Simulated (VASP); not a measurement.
## BN: single point with HSE06

Crystal: BN.

```xyz
4
Lattice="2.3951 0.0000 0.0000 -1.1975 2.0742 0.0000 0.0000 0.0000 6.2483" Properties=species:S:1:pos:R:3 pbc="T T T"
B     0.0000    1.3828    1.5621
B     1.1975    0.6914    4.6863
N     0.0000    1.3828    4.6863
N     1.1975    0.6914    1.5621
```

This cell differs from its parent crystal: strain -4.2%.

```
Program                            : VASP 6.6.1
Task                               : single point
Functional                         : HSE06
Potentials or basis                : VASP PAW PBE potentials, release 64 (B, N)
Cutoff                             : 520 eV
k mesh                             : 9 × 9 × 4
Occupations                        : gaussian, width 0.01 eV
Spin                               : no spin polarisation
Dipole correction                  : no
Grid for exact exchange (PRECFOCK) : Normal
Further INCAR settings             : ALGO = Normal; EDIFF = 1e-06; NBANDS = 16
Share of exact exchange            : 0.25
Screening parameter                : 0.2079 1/Å
```

```
Pressure               : 41.4 GPa
Band gap on the k mesh : 5.89 eV (least direct gap 6.21 eV)
```

Stress tensor (GPa, compression positive):
```
59.50  0.00  0.00
 0.00 59.50  0.00
 0.00  0.00  5.35
```

Levels at points of the mesh, in eV from the valence-band top:
```tsv
k point	band 6	band 7	band 8	band 9	band 10	band 11
(0.00, 0.00, 0.00)	-1.43	-1.37	-1.37	6.86	13.42	14.46
(0.00, 0.00, 0.50)	-1.40	-1.40	-1.40	9.96	9.96	14.56
```

It took 31 min on 4 MPI ranks on Oxide Virtual Turin-like Processor, on a shared host, peak memory 0.23 GiB a rank.

Caveat: the cell differs from its parent crystal (strain -4.2%); the stress differs along the axes, from 5 to 59 GPa; the PAW data sets were made with another functional, which shifts forces and pressure a little. A k mesh can miss the band edges.
